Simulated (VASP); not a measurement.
The system is PrScO.

```
Pr Sc O
1.0
     3.87685    0.00000    0.00000
     0.00000    3.87685    0.00000
     0.00000    0.00000    4.69530
Pr Sc O
1 1 1
Direct
  0.00000 0.00000 0.79511
  0.50000 0.50000 0.27308
  0.00000 0.00000 0.36976
```

The cell was generated, and may not be a known phase.

| Property | Result |
| --- | --- |
| Program | VASP 6.6.1 |
| Task | relaxation of cell and atoms |
| Functional | PBE |
| Potentials or basis | VASP PAW PBE potentials, release 64 (Pr_3, Sc_sv, O), 4f in core |
| Cutoff | 600 eV |
| k mesh | 5 × 5 × 4 |
| Occupations | gaussian, width 0.2 eV |
| Spin | no spin polarisation |

At the start: pressure 0.9 GPa; volume 23.52 Å³/atom.

**Question.** Where does the relaxation end?

**Answer.** Over 14 steps the energy falls by 723.0 meV/atom and the volume is 18.47 Å³/atom (-21.5 %); space group P4mm (No. 99, to 0.1 Å) before, P4/mmm (No. 123, to 0.1 Å).

Step by step:
```csv
step,energy change (eV),largest force (eV/Å),pressure (GPa),volume (Å³)
1,0.0000,4.6127,0.90,70.57
2,-0.8454,0.7764,-11.47,71.18
3,-0.8541,0.8040,-11.51,71.17
4,-1.8007,2.1610,2.79,55.07
5,-1.8008,2.1386,2.45,55.26
6,-2.0261,0.7782,7.12,52.49
7,-2.0366,0.9461,5.94,52.94
8,-2.1320,0.3121,-2.60,57.70
9,-2.1369,0.4052,-1.19,56.77
10,-2.1541,0.2787,-0.65,56.23
11,-2.1646,0.1492,0.41,55.38
12,-2.1674,0.1178,-0.23,55.65
13,-2.1675,0.1202,-0.32,55.69
14,-2.1689,0.0640,0.08,55.40
```

Final structure:
```
Pr Sc O
1.0
     3.16181    0.00000    0.00000
     0.00000    3.16181    0.00000
     0.00000    0.00000    5.54172
Pr Sc O
1 1 1
Direct
  0.00000 0.00000 0.81256
  0.50000 0.50000 0.31403
  0.00000 0.00000 0.31136
```

Caveat: the volume moved by over 15 % at a fixed basis, so the end points are rough; the run has no spin polarisation; the relaxation stopped at a loose force limit of 0.08 eV/Å, so its end isn't a converged minimum.

Run time: the PBE cell relaxation behind this (3 atoms in its input) took 8.7 min of wall time on one MPI rank of Intel Xeon Platinum 8259CL (Skylake/Cascade Lake). Command: `mpirun -np 1 vasp_std > vasp.out`. The host was shared with other jobs, which can slow a run.
